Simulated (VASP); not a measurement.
Write the native input for VASP 6.6.1 that does the following.

* Task: single point
* Functional: PBE
* Potentials or basis: VASP PAW PBE potentials, release 64 (Pt, F)
* Cutoff: 600 eV
* k mesh: 5 × 5 × 4
* Occupations: gaussian, width 0.15 eV
* Spin: no spin polarisation
* Dipole correction: no
* Further INCAR settings: ALGO = Normal; EDIFF = 1e-06; NBANDS = 19

The structure of PtF2 lies in POSCAR:

```
PtF2
1.0
    4.0607142541      0.0000000000      0.0000000000
   -2.0303571270      3.5166817015      0.0000000000
    0.0000000000      0.0000000000      2.4632838188
Pt F
1 2
Direct
    0.0000000000      0.0000000000      0.0000000000
    0.3333333333      0.6666666667      0.5000000000
    0.6666666667      0.3333333333      0.5000000000
```

The cell was generated, and may not be a known phase.

One way to write it, as run:

INCAR

```
SYSTEM = PtF2
PREC = Accurate ; ENCUT = 600
EDIFF = 1E-6 ; ISMEAR = 0
SIGMA = 0.15 ; LREAL = .FALSE.
LASPH = .TRUE. ; NELM = 120
ALGO = Normal ; ISIF = 2
LWAVE = .FALSE. ; LCHARG = .FALSE.
GGA = PE ; NBANDS = 19
GGA_COMPAT = .FALSE.
```

KPOINTS

```
Automatic mesh
0
G
  5 5 4
  0 0 0
```

Potentials or basis: VASP PAW PBE potentials, release 64 (Pt, F).

Command:

```bash
$ cat potpaw_PBE.64/Pt/POTCAR potpaw_PBE.64/F/POTCAR > POTCAR
$ mpirun -np 1 vasp_std > vasp.out
```

It gave:

| Property | Result |
| --- | --- |
| Pressure | 0.0 GPa |
| Band gap on the k mesh | zero (bands 12 and 13 overlap by 0.51 eV) |

Caveat: the k points lie up to 0.64 Å⁻¹ apart, too coarse for converged energies and pressures of a metal; spin-orbit coupling is left out, which moves the levels of the heavy elements.

It took 11 s on 1 thread of Intel(R) Xeon(R) Platinum 8375C CPU @ 2.90GHz (Ice Lake), with other jobs on the host, peak memory 0.16 GiB.
